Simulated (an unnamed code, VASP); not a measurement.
**One calculation of La4HfO, two programs**

```xyz
6
Lattice="0.0000 4.8213 4.8213 4.8213 0.0000 4.8213 4.8213 4.8213 0.0000" Properties=species:S:1:pos:R:3 pbc="T T T"
La    5.9223    5.9223    5.9223
La    3.7204    3.7204    5.9223
La    3.7204    5.9223    3.7204
La    5.9223    3.7204    3.7204
Hf    0.0000    0.0000    0.0000
O     7.2320    7.2320    7.2320
```

Alike in both runs: functional PBE; k mesh 4 × 4 × 4; occupations gaussian, width 0.1 eV; no spin polarisation.

The unnamed code relaxed the structure, and its values are those at the end. VASP's run is a single point on that final structure, the one shown.

|  | VASP | unnamed code |
| --- | --- | --- |
| version | VASP 6.6.1 | unnamed code |
| potentials or method | VASP PAW PBE potentials, release 64 (La, Hf_pv, O) | scalar-relativistic, plane waves, PAW |
| plane-wave cutoff (eV) | 520 | 420 |
| valence electrons in the cell | 60 | 76 |

The unnamed code gave:

- gap on the k mesh at the Fermi level (eV): none
- pressure (GPa): 0.1
- rms of the force components (eV/Å): 0.015

Problem. What did VASP give for the same quantities?

Solution. gap on the k mesh at the Fermi level (eV): none; pressure (GPa): 0.0; rms of the force components (eV/Å): 0.028.

A gap of «none» marks a metal or a gap that the smearing closes. VASP's potentials hold 60 valence electrons a cell and the unnamed code's 76, so a difference there can come from the potentials and not from the codes.

Neither program's run includes spin-orbit coupling.

How long it took:

- unnamed code: 30 s of wall time on 1 thread of an AMD EPYC 9R45 (Zen 5), started by `dft run input.yaml --threads 1 --pin off --max-ram 2560MiB --backend cpu --events-out ev --progress --plain --runs-dir out`.

Each run was timed once on a shared host, so it is rough. The unnamed code's time covers its whole relaxation, of 8 steps. The unnamed code was a development build. These times show the scale of the cost.
